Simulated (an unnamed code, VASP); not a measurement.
## Two plane-wave programs on Re

INCAR

```
SYSTEM = Re
PREC = Accurate
ENCUT = 600
EDIFF = 1E-7
ISMEAR = 0
SIGMA = 0.1
LREAL = .False.
LASPH = .True.
NELM = 120
ALGO = Normal
ISIF = 3
LWAVE = .False.
LCHARG = .False.
GGA = PE
IVDW = 12
IBRION = 2
NSW = 70
EDIFFG = -0.005
GGA_COMPAT = .False.
NELMIN = 4
```

KPOINTS

```
Automatic mesh
0
Gamma
  18 18 6
  0 0 0
```

Contents of POSCAR:

```
Re
1.0
    2.7767253403      0.0000000000      0.0000000000
   -1.3883626701      2.4047146840      0.0000000000
    0.0000000000      0.0000000000      8.9505499596
Re
4
Direct
    0.0000000000      0.0000000000      0.0000000000
    0.3333333333      0.6666666667      0.2500000000
    0.0000000000      0.0000000000      0.5000000000
    0.6666666667      0.3333333333      0.7500000000
```

Input for the unnamed code:

```yaml
crystal:
  lattice:
    - [2.7767253403, 0.0, 0.0]
    - [-1.3883626701, 2.404714684, 0.0]
    - [0.0, 0.0, 8.9505499596]
  atoms:
    - { symbol: Re, position: [0.0, 0.0, 0.0] }
    - { symbol: Re, position: [0.3333333333, 0.6666666667, 0.25] }
    - { symbol: Re, position: [0.0, 0.0, 0.5] }
    - { symbol: Re, position: [0.6666666667, 0.3333333333, 0.75] }
basis:
  ecutwfc: 420
kpoints:
  mp_grid: { grid: [18, 18, 6] }
hamiltonian:
  xc: pbe
  dispersion: d3bj
scf:
  occupations: { method: gaussian, width: 0.1 }
output:
  forces: true
  stress: true
  eigenvalues: true
relax:
  adjacent_minimum: "off"
  f_tol: 0.005
  max_steps: 50
  cell: { stress_tol: 0.05 }
```

Alike in both runs: task relaxation of cell and atoms; functional PBE; dispersion D3(BJ); k mesh 18 × 18 × 6; occupations gaussian, width 0.1 eV; no spin polarisation.

|  | VASP | unnamed code |
| --- | --- | --- |
| version | VASP 6.6.1 | unnamed code |
| potentials or method | VASP PAW PBE potentials, release 64 (Re) | scalar-relativistic, plane waves, PAW |
| plane-wave cutoff (eV) | 600 | 420 |
| valence electrons in the cell | 28 | 60 |

|  | VASP | unnamed code | unnamed code less VASP |
| --- | --- | --- | --- |
| gap on the k mesh at the Fermi level, each at its own relaxed structure (eV) | none | none | - |
| relaxed volume (Å³/atom) | 14.65 | 14.65 | +0.008 |
| relaxed length of the cell vector where the two differ most in proportion (Å) | 8.891 | 8.893 | +0.0026 |

A gap of «none» marks a metal or a gap that the smearing closes. VASP's potentials hold 28 valence electrons a cell and the unnamed code's 60, so a difference there can come from the potentials and not from the codes.

Spin-orbit coupling is off throughout. Noted on VASP's run: too few bands were computed for a metal, which touches its energy and stress.

How long it took:

- unnamed code: 88 s of wall time on 1 thread of an Arm Neoverse V1, started by `dft run input.yaml --threads 1 --pin off --max-ram 2560MiB --backend cpu --events-out ev --progress --plain --runs-dir out`.

Each run was timed once on a host shared with other jobs, which can slow it. The unnamed code's time covers its whole relaxation, of 5 steps. The unnamed code was a development build. These times show the scale of the cost.
